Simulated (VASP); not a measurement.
A run of VASP 6.6.1 is set up as follows.

POSCAR

```
SiGeH2
1.0
    3.9342551494      0.0000000000      0.0000000000
   -1.9671275747      3.4071649043      0.0000000000
    0.0000000000      0.0000000000     31.1052000000
Si Ge H
1 1 2
Direct
    0.3333333333      0.6666666667      0.3326469565
    0.6666666667      0.3333333333      0.3094191998
    0.3333333333      0.6666666667      0.3805662280
    0.6666666667      0.3333333333      0.2601145519
```

Contents of INCAR.step1:

```
SYSTEM = SiGeH2
PREC     = Accurate       ! precision mode
ENCUT    = 450            ! plane-wave cutoff, eV
EDIFF    = 1E-5           ! SCF threshold, eV
ISMEAR   = 0              ! smearing method
SIGMA    = 0.01           ! smearing width, eV
LREAL    = .FALSE.        ! projectors in reciprocal space
LASPH    = .TRUE.         ! aspherical terms in the spheres
NELM     = 120            ! most SCF steps
ALGO     = Normal         ! electronic algorithm
ISIF     = 2              ! what is computed and relaxed
LWAVE    = .TRUE.         ! write WAVECAR
LCHARG   = .FALSE.        ! write CHGCAR
LDIPOL   = .TRUE.       
IDIPOL   = 3            
DIPOL    = 0.5 0.5 0.321
GGA      = PE             ! functional
NBANDS   = 18             ! bands
GGA_COMPAT= .FALSE.      
NELMDL   = -8
```

Contents of INCAR.step2:

```
SYSTEM = SiGeH2
PREC     = Accurate       ! precision mode
ENCUT    = 450            ! plane-wave cutoff, eV
EDIFF    = 1E-6           ! SCF threshold, eV
ISMEAR   = 0              ! smearing method
SIGMA    = 0.01           ! smearing width, eV
LREAL    = .FALSE.        ! projectors in reciprocal space
LASPH    = .TRUE.         ! aspherical terms in the spheres
NELM     = 120            ! most SCF steps
ALGO     = Normal         ! electronic algorithm
ISIF     = 2              ! what is computed and relaxed
LWAVE    = .FALSE.        ! write WAVECAR
LCHARG   = .FALSE.        ! write CHGCAR
LDIPOL   = .TRUE.       
IDIPOL   = 3            
DIPOL    = 0.5 0.5 0.321
METAGGA  = R2SCAN         ! meta-GGA
LHFCALC  = .TRUE.         ! exact exchange
AEXX     = 0.1            ! exact-exchange fraction
LMIXTAU  = .TRUE.       
PRECFOCK = Normal       
ISTART   = 1            
NBANDS   = 18             ! bands
GGA_COMPAT= .FALSE.
```

The input KPOINTS:

```
Automatic mesh
0
G
  6 6 1
  0 0 0
```

Potentials or basis: VASP PAW PBE potentials, release 64 (Si, Ge_d, H).

Command:

```sh
$ cat potpaw_PBE.64/Si/POTCAR potpaw_PBE.64/Ge_d/POTCAR potpaw_PBE.64/H/POTCAR > POTCAR
$ cp INCAR.step1 INCAR
$ mpirun -np 1 vasp_std > vasp.out
$ cp INCAR.step2 INCAR
$ mpirun -np 1 vasp_std > vasp.out
```

Question: What does it give for the band gap on the k mesh?

Answer: 2.76 eV.

Question: Predict the largest force.

Answer: 0.063 eV/Å.

Forces in eV/Å, atoms in the order of the input:
```
Si   0.000  0.000  0.047
Ge   0.000  0.000  0.006
H    0.000  0.000 -0.063
H    0.000  0.000  0.010
```

Caveat: the PAW data sets were made with another functional, which shifts forces and pressure a little.

Run time: the r2SCANh single point behind this (4 atoms in its input) took 40 min (wall time) on one MPI rank of Intel Xeon 8259CL. The host was shared with other jobs, which can slow a run.
